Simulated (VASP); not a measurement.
# ZnO (Pm-3m) in VASP: notebook

ZnO is run at these levels: PBE, LDA, r2SCAN; tasks: single point.

All numbers are computed with VASP 6.6.1; they aren't measurements. Logs are shortened: lines on timing, memory, paths and dates and some standing lists are left out, and cuts for length are marked.

## Step 1: The cell of the first run

The structure is cubic, space group Pm-3m (No. 221). Conventional cell: a = 2.646 Å, b = 2.646 Å, c = 2.646 Å, α = 90.00°, β = 90.00°, γ = 90.00°. Within 3.0 Å of Zn (site symmetry m-3m) lie 8 O at 2.29 Å and 6 Zn at 2.65 Å. O (site symmetry m-3m) has 8 Zn at 2.29 Å and 6 O at 2.65 Å within 3.0 Å.

## Step 2: Single point, PBE

Input file INCAR:

```
ALGO = Normal ; EDIFF = 1E-6
ENCUT = 600 ; GGA = PE
GGA_COMPAT = F ; ISIF = 2
ISMEAR = -1 ; LASPH = T
LCHARG = F ; LREAL = F
LWAVE = F ; NBANDS = 16
NELM = 120 ; PREC = Accurate
SIGMA = 0.02
```

Input file KPOINTS:

```
k-points
0
Gamma
  8 8 8
```

Input file POSCAR:

```
ZnO
1.0
    2.6461709590      0.0000000000      0.0000000000
    0.0000000000      2.6461709590      0.0000000000
    0.0000000000      0.0000000000      2.6461709590
Zn O
1 1
Direct
    0.0000000000      0.0000000000      0.0000000000
    0.5000000000      0.5000000000      0.5000000000
```

Potentials or basis: VASP PAW PBE potentials, release 64 (Zn, O).

The run is started by

```console
$ cat potpaw_PBE.64/Zn/POTCAR potpaw_PBE.64/O/POTCAR > POTCAR
$ mpirun -np 1 vasp_std > vasp.out
```

OUTCAR:

```text
EDIFF = 1E-6
   ENCUT = 600
   GGA = PE
   ISIF = 2
   ISMEAR = -1
   LASPH = T
   LREAL = F
   NELM = 120
   PREC = Accurate

 ion  position               nearest neighbor table
   1  0.000  0.000  0.000-   2 2.29   2 2.29   2 2.29   2 2.29   2 2.29   2 2.29   2 2.29   2 2.29

   2  0.500  0.500  0.500-   1 2.29   1 2.29   1 2.29   1 2.29   1 2.29   1 2.29   1 2.29   1 2.29

  LATTYP: Found a simple cubic cell.
 ALAT       =     2.6461709590

  Lattice vectors:

 A1 = (   2.6461709590,   0.0000000000,   0.0000000000)
 A2 = (   0.0000000000,   2.6461709590,   0.0000000000)
 A3 = (   0.0000000000,   0.0000000000,   2.6461709590)

Analysis of symmetry for initial positions (statically):
=====================================================================
 Subroutine PRICEL returns:
 Original cell was already a primitive cell.

 Routine SETGRP: Setting up the symmetry group for a
 simple cubic supercell.

 Subroutine GETGRP returns: Found 48 space group operations
 (whereof 48 operations were pure point group operations)
 out of a pool of 48 trial point group operations.

The static configuration has the point symmetry O_h .

Analysis of symmetry for dynamics (positions and initial velocities):
=====================================================================
 Subroutine PRICEL returns:
 Original cell was already a primitive cell.

 Routine SETGRP: Setting up the symmetry group for a
 simple cubic supercell.

 Subroutine GETGRP returns: Found 48 space group operations
 (whereof 48 operations were pure point group operations)
 out of a pool of 48 trial point group operations.

The dynamic configuration has the point symmetry O_h .

 Subroutine INISYM returns: Found 48 space group operations
 (whereof 48 operations are pure point group operations),
 and found     1 'primitive' translations

----------------------------------------------------------------------------------------

                                     Primitive cell

  volume of cell :      18.5291

  direct lattice vectors                    reciprocal lattice vectors
     2.646170959  0.000000000  0.000000000     0.377904533  0.000000000  0.000000000
     0.000000000  2.646170959  0.000000000     0.000000000  0.377904533  0.000000000
     0.000000000  0.000000000  2.646170959     0.000000000  0.000000000  0.377904533

  length of vectors
     2.646170959  2.646170959  2.646170959     0.377904533  0.377904533  0.377904533

  position of ions in fractional coordinates (direct lattice)
     0.000000000  0.000000000  0.000000000
     0.500000000  0.500000000  0.500000000

  ion indices of the primitive-cell ions
   primitive index   ion index
                 1           1
                 2           2

----------------------------------------------------------------------------------------

 KPOINTS: k-points

Automatic generation of k-mesh.
 Grid dimensions read from file:
 generate k-points for:    8    8    8

 Generating k-lattice:

  Cartesian coordinates                     Fractional coordinates (reciprocal lattice)
     0.047238067  0.000000000  0.000000000     0.125000000  0.000000000  0.000000000
     0.000000000  0.047238067  0.000000000     0.000000000  0.125000000  0.000000000
     0.000000000  0.000000000  0.047238067     0.000000000  0.000000000  0.125000000

  Length of vectors
     0.047238067  0.047238067  0.047238067

  Shift w.r.t. Gamma in fractional coordinates (k-lattice)
     0.000000000  0.000000000  0.000000000

 Subroutine IBZKPT returns following result:
 ===========================================

 Found     35 irreducible k-points:

 Following reciprocal coordinates:
            Coordinates               Weight
  0.000000  0.000000  0.000000      1.000000
  0.125000  0.000000  0.000000      6.000000
  0.250000  0.000000  0.000000      6.000000
  0.375000  0.000000  0.000000      6.000000
  0.500000  0.000000  0.000000      3.000000
  0.125000  0.125000  0.000000     12.000000
[... 16 lines left out ...]
  0.375000  0.375000  0.125000     24.000000
  0.500000  0.375000  0.125000     24.000000
 [... further k-points ...]
   k-points           NKPTS =     35   k-points in BZ     NKDIM =     35   number of bands    NBANDS=     16
   number of dos      NEDOS =    301   number of ions     NIONS =      2
   total plane-waves  NPLWV =  13824
   dimension x,y,z NGX =    24 NGY =   24 NGZ =   24
   dimension x,y,z NGXF=    48 NGYF=   48 NGZF=   48
   ions per type =               1   1
   NGX,Y,Z   is equivalent  to a cutoff of  15.08, 15.08, 15.08 a.u.
   NGXF,Y,Z  is equivalent  to a cutoff of  30.16, 30.16, 30.16 a.u.
 SYSTEM =  unknown system
   PREC   = accura    normal or accurate (medium, high low for compatibility)
   ISTART =      0    job   : 0-new  1-cont  2-samecut
   ICHARG =      2    charge: 1-file 2-atom 10-const
   ISPIN  =      1    spin polarized calculation?
   LNONCOLLINEAR =      F non collinear calculations
   LSORBIT =      F    spin-orbit coupling
   LASPH  =      T    aspherical Exc in radial PAW
   ENCUT  =  600.0 eV  44.10 Ry    6.64 a.u.   5.29  5.29  5.29*2*pi/ulx,y,z
   NELM   =    120;   NELMIN=  2; NELMDL= -5     # of ELM steps
   EDIFF  = 0.1E-05   stopping-criterion for ELM
   LREAL  =      F    real-space projection
   EDIFFG = 0.1E-04   stopping-criterion for IOM
   NSW    =      0    number of steps for IOM
   IBRION =     -1    ionic relax: 0-MD 1-quasi-New 2-CG
   NFREE  =      0    steps in history (QN), initial steepest desc. (CG)
   ISIF   =      2    stress and relaxation
   ISYM   =      2    0-nonsym 1-usesym 2-fastsym
   POTIM  = 0.5000    time-step for ionic-motion
   TEBEG  =    0.0;   TEEND  =   0.0 temperature during run
   PSTRESS=    0.0 pullay stress
   NELECT =      18.0000    total number of electrons
   NUPDOWN=      -1.0000    fix difference up-down
   EMIN   =  10.00;   EMAX   =-10.00  energy-range for DOS
   EFERMI =   0.00;   METHOD = LEGACY
   ISMEAR =    -1;   SIGMA  =   0.02  broadening in eV -4-tet -1-fermi 0-gaus
   EFERMI_NEDOS =   21; number of points for ismear=-14 and -15
   IALGO  =     38    algorithm
   IMIX   =      4    mixing-type and parameters
     AMIX     =   0.40;   BMIX     =  1.00
     AMIX_MAG =   1.60;   BMIX_MAG =  1.00
  volume/ion in A,a.u.               =       9.26        62.52
  Fermi-wavevector in a.u.,A,eV,Ry     =   1.621366  3.063938 35.767379  2.628828
  Thomas-Fermi vector in A             =   2.715154
   LORBIT       =      0    0 simple, 1 ext, 2 COOP (PROOUT), +10 PAW based schemes
   GGA     = PE    functional components
   LHFCALC =     F    Hartree Fock is set to
   AEXX    =    0.0000 exact exchange contribution
   IVDW    =     0    specifies the selected vdW correction
   LEPSILON=     F    determine dielectric tensor
   LRPA    =     F    only Hartree local field effects (RPA)
 non-spin polarized calculation
  energy-cutoff  :      600.00
  volume of cell :       18.53
 maximum number of plane-waves:       632
 NGX is ok and might be reduce to    24

 number of electron      18.0000016 magnetization

 Free energy of the ion-electron system (eV)
  ---------------------------------------------------
  ext. energy  EPLUGINS =         0.00000000
  ---------------------------------------------------
  free energy    TOTEN  =        -7.46629605 eV

  energy without entropy =       -7.46600259  energy(sigma->0) =       -7.46614932

 E-fermi :   3.6234     XC(G=0): -12.7724

 val. band max:        3.5801443021   @ k =   0.5000   0.0000   0.0000
 cond. band min:       4.5125088480   @ k =   0.1250   0.0000   0.0000
 fundamental gap:      0.9323645459
 Fermi energy:         3.6234047737

 k-point     1 :       0.0000    0.0000    0.0000
  band No.  band energies     occupation
      1     -15.2746      2.00000
      2      -2.9727      2.00000
      3      -2.9727      2.00000
      4      -1.7732      2.00000
      5      -1.7732      2.00000
      6      -1.7732      2.00000
[... 8 lines left out ...]
     15      21.5772      0.00000
     16      36.3143      0.00000

 k-point     2 :       0.1250    0.0000    0.0000
  band No.  band energies     occupation
      1     -15.1078      2.00000
      2      -2.9625      2.00000
      3      -2.9506      2.00000
      4      -1.8887      2.00000
      5      -1.8887      2.00000
      6      -1.7676      2.00000
[... 8 lines left out ...]
     15      22.9910      0.00000
     16      32.2555      0.00000

 k-point     3 :       0.2500    0.0000    0.0000
  band No.  band energies     occupation
      1     -14.6662      2.00000
      2      -3.2986      2.00000
      3      -2.8968      2.00000
      4      -2.1372      2.00000
      5      -2.1372      2.00000
      6      -1.7541      2.00000
[... 8 lines left out ...]
     15      26.0232      0.00000
     16      28.3410      0.00000

 k-point     4 :       0.3750    0.0000    0.0000
  band No.  band energies     occupation
      1     -14.1499      2.00000
      2      -4.2715      2.00000
      3      -2.8425      2.00000
      4      -2.3546      2.00000
      5      -2.3546      2.00000
      6      -1.7406      2.00000
[... 8 lines left out ...]
     15      25.2367      0.00000
     16      29.7375      0.00000

 k-point     5 :       0.5000    0.0000    0.0000
  band No.  band energies     occupation
      1     -13.9053      2.00000
      2      -4.7808      2.00000
      3      -2.8199      2.00000
      4      -2.4377      2.00000
      5      -2.4377      2.00000
      6      -1.7350      2.00000
[... 8 lines left out ...]
     15      23.6173      0.00000
     16      31.9426      0.00000

 k-point     6 :       0.1250    0.1250    0.0000
  band No.  band energies     occupation
      1     -14.9475      2.00000
      2      -2.9471      2.00000
      3      -2.9029      2.00000
      4      -2.0305      2.00000
      5      -1.9277      2.00000
      6      -1.8172      2.00000
[... 8 lines left out ...]
     15      24.2744      0.00000
     16      30.1787      0.00000

 k-point     7 :       0.2500    0.1250    0.0000
  band No.  band energies     occupation
      1     -14.5246      2.00000
      2      -3.2020      2.00000
      3      -2.8460      2.00000
      4      -2.2414      2.00000
      5      -2.1206      2.00000
      6      -1.8172      2.00000
[... 8 lines left out ...]
     15      26.9587      0.00000
     16      28.0823      0.00000

 k-point     8 :       0.3750    0.1250    0.0000
  band No.  band energies     occupation
      1     -14.0342      2.00000
      2      -4.0548      2.00000
      3      -2.7812      2.00000
      4      -2.3708      2.00000
      5      -2.3123      2.00000
      6      -1.7961      2.00000
[... 8 lines left out ...]
     15      26.4804      0.00000
     16      30.6562      0.00000

 k-point     9 :       0.5000    0.1250    0.0000
  band No.  band energies     occupation
      1     -13.8038      2.00000
      2      -4.5152      2.00000
      3      -2.7466      2.00000
      4      -2.4490      2.00000
      5      -2.3872      2.00000
      6      -1.7866      2.00000
[... 8 lines left out ...]
     15      25.9452      0.00000
     16      30.5441      0.00000
[... 172 lines left out ...]
 k-point    19 :       0.5000    0.1250    0.1250
  band No.  band energies     occupation
      1     -13.7002      2.00000
      2      -4.2717      2.00000
      3      -2.6708      2.00000
      4      -2.6127      2.00000
      5      -2.2075      2.00000
      6      -1.8485      2.00000
[... 8 lines left out ...]
     15      27.6894      0.00000
     16      27.8765      0.00000

 k-point    20 :       0.2500    0.2500    0.1250
  band No.  band energies     occupation
      1     -14.0270      2.00000
      2      -3.0124      2.00000
      3      -2.7022      2.00000
      4      -2.3354      2.00000
      5      -2.1352      2.00000
      6      -2.0452      2.00000
[... 8 lines left out ...]
     15      26.2224      0.00000
     16      29.1664      0.00000

 k-point    21 :       0.3750    0.2500    0.1250
  band No.  band energies     occupation
      1     -13.6208      2.00000
      2      -3.3745      2.00000
      3      -2.7063      2.00000
      4      -2.4465      2.00000
      5      -2.0365      2.00000
      6      -1.9884      2.00000
[... 8 lines left out ...]
     15      26.2952      0.00000
     16      29.8783      0.00000

 k-point    22 :       0.5000    0.2500    0.1250
  band No.  band energies     occupation
      1     -13.4348      2.00000
      2      -3.6431      2.00000
      3      -2.7470      2.00000
      4      -2.4798      2.00000
      5      -2.0378      2.00000
      6      -1.9514      2.00000
[... 8 lines left out ...]
     15      26.0010      0.00000
     16      30.5883      0.00000

 k-point    23 :       0.3750    0.3750    0.1250
  band No.  band energies     occupation
      1     -13.2917      2.00000
      2      -3.0912      2.00000
      3      -2.6439      2.00000
      4      -2.4361      2.00000
      5      -1.9834      2.00000
      6      -1.8600      2.00000
[... 8 lines left out ...]
     15      26.2710      0.00000
     16      28.5051      0.00000

 k-point    24 :       0.5000    0.3750    0.1250
  band No.  band energies     occupation
      1     -13.1441      2.00000
      2      -2.9873      2.00000
      3      -2.7629      2.00000
      4      -2.4086      2.00000
      5      -2.0400      2.00000
      6      -1.7699      2.00000
[... 8 lines left out ...]
     15      26.0663      0.00000
     16      27.6421      0.00000

 [... further k-points ...]
[... 5 lines left out ...]
  --------------------------------------------------------------------------------------
  -------------------------------------------------------------------------------------
  Total        1.0413702      1.0413702      1.0413702     -0.0000000      0.0000000     -0.0000000
  in kB       90.0455029     90.0455029     90.0455029     -0.0000000      0.0000000     -0.0000000
  external PRESSURE =      90.0455029 kB  Pullay stress =       0.0000000 kB

 VOLUME and BASIS-vectors are now :
 -----------------------------------------------------------------------------
  energy-cutoff  :      600.00
  volume of cell :       18.53
      direct lattice vectors                 reciprocal lattice vectors
     2.646170959  0.000000000  0.000000000     0.377904533  0.000000000  0.000000000
     0.000000000  2.646170959  0.000000000     0.000000000  0.377904533  0.000000000
     0.000000000  0.000000000  2.646170959     0.000000000  0.000000000  0.377904533

 POSITION                                       TOTAL-FORCE (eV/Angst)
 -----------------------------------------------------------------------------------
      0.00000      0.00000      0.00000         0.000000      0.000000      0.000000
      1.32309      1.32309      1.32309         0.000000      0.000000      0.000000
 -----------------------------------------------------------------------------------
    total drift:                                0.000000      0.000000     -0.000000

  FREE ENERGIE OF THE ION-ELECTRON SYSTEM (eV)
  ---------------------------------------------------
  free  energy   TOTEN  =        -7.4662960544 eV

  energy  without entropy=       -7.4660025864  energy(sigma->0) =       -7.46614932
```

It took 8.8 s on 1 thread of Intel Xeon 6975P-C (Granite Rapids), shared host; peak memory 0.14 GiB.

Results:

```
Free energy            : -7.4663 eV
Pressure               : 9.0 GPa
Band gap on the k mesh : zero (bands 9 and 10 overlap by 0.60 eV)
```

Caveat: the cell stands under pressure; the structure was generated, so it needn't be the stable form of ZnO; semilocal functionals underestimate gaps, and a narrow one can read as zero.

## Step 3: Single point, LDA

Input file INCAR:

```
SYSTEM = ZnO
PREC = Accurate
ENCUT = 600
EDIFF = 1E-6
ISMEAR = -1
SIGMA = 0.02
LREAL = .False.
LASPH = .True.
NELM = 120
ALGO = Normal
ISIF = 2
LWAVE = .False.
LCHARG = .False.
NBANDS = 16
GGA_COMPAT = .False.
```

Input file KPOINTS:

```
Automatic mesh
0
Gamma
  8 8 8
  0 0 0
```

POSCAR is that of step 2.

Potentials or basis: VASP PAW LDA potentials, release 64 (Zn, O).

The run is started by

```console
$ cat potpaw_LDA.64/Zn/POTCAR potpaw_LDA.64/O/POTCAR > POTCAR
$ mpirun -np 1 vasp_std > vasp.out
```

Run time: 8.8 s. Hardware: 1 thread of Intel Xeon 6975P-C (Granite Rapids), shared host; peak memory 0.13 GiB.

The run converged. Its results:

```yaml
Free_energy: -9.1823 eV
Pressure: -6.2 GPa
Band_gap_on_the_k_mesh: zero (bands 9 and 10 overlap by 0.61 eV)
```

Levels at points of the mesh, in eV from the Fermi level:
| k point | band 7 | band 8 | band 9 | band 10 | band 11 | band 12 |
| --- | --- | --- | --- | --- | --- | --- |
| (0.00, 0.00, 0.00) | -1.36 | -1.36 | -1.36 | -0.66 | 14.19 | 14.19 |
| (0.50, 0.00, 0.00) | -4.65 | -0.04 | -0.04 | 5.17 | 6.69 | 15.73 |
| (0.50, 0.50, 0.00) | -5.25 | -5.23 | -0.23 | 2.52 | 10.21 | 10.21 |
| (0.50, 0.50, 0.50) | -1.47 | -1.47 | -1.47 | 5.29 | 5.29 | 5.29 |

Caveat: the cell stands under tension; the structure was generated, so it needn't be the stable form of ZnO; semilocal functionals underestimate gaps, and a narrow one can read as zero.

(Part 1 of 2 ends here.)

The gap in the log of VASP goes by the Fermi energy; the results here count the filled bands.